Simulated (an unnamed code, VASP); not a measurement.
**Two plane-wave programs on Be6S**

```xyz
7
Lattice="3.8067 0.0348 -0.0043 -1.8732 3.3939 0.0193 -0.0064 0.0295 6.0307" Properties=species:S:1:pos:R:3 pbc="T T T"
Be    0.0524    0.1224    4.0097
Be    1.3182    2.1591    1.7493
Be   -0.7943    1.1808    1.7849
Be   -0.4397    3.3721    1.9322
Be    1.7333    1.0686    3.4702
Be    0.0527    2.4173    3.5062
S    -1.8198    3.4062    0.2609
```

Change from the starting cell: cell x1, atoms moved at random (sigma 0.1 Å) and cell strained at random (1.5 %), then relaxed without symmetry.

Alike in both runs: task relaxation of cell and atoms; functional PBE; k mesh 6 × 6 × 4; occupations gaussian, width 0.2 eV; no spin polarisation.

```csv
,VASP,unnamed code
version,VASP 6.6.1,unnamed code
potentials or method,"VASP PAW PBE potentials, release 64 (Be, S)","scalar-relativistic, plane waves, PAW"
plane-wave cutoff (eV),600,420
valence electrons in the cell,18,18
```

```csv
,VASP,unnamed code,unnamed code less VASP
"gap on the k mesh at the Fermi level, each at its own relaxed structure (eV)",none,none,-
relaxed volume (Å³/atom),11.25,11.25,0.000
relaxed length of the cell vector where the two differ most in proportion (Å),3.933,3.930,-0.0027
```

A gap of «none» marks a metal or a gap that the smearing closes.

How long it took:

|  | VASP | unnamed code |
| --- | --- | --- |
| wall time | not given | 130 s |
| run on | 1 core | 1 thread |
| processor | Intel Xeon 6975P-C (Granite Rapids) | Intel Xeon at 2.5 GHz (Skylake/Cascade Lake) |
| launch command | `mpirun -np 1 vasp_std > vasp.out` | `dft run input.yaml --threads 1 --pin off --max-ram 2560MiB --backend cpu --events-out ev --progress --plain --runs-dir out` |

Each run was timed once on a host shared with other jobs, which can slow it. The unnamed code's time covers its whole relaxation, of 7 steps. The unnamed code was a development build. These times show the scale of the cost.
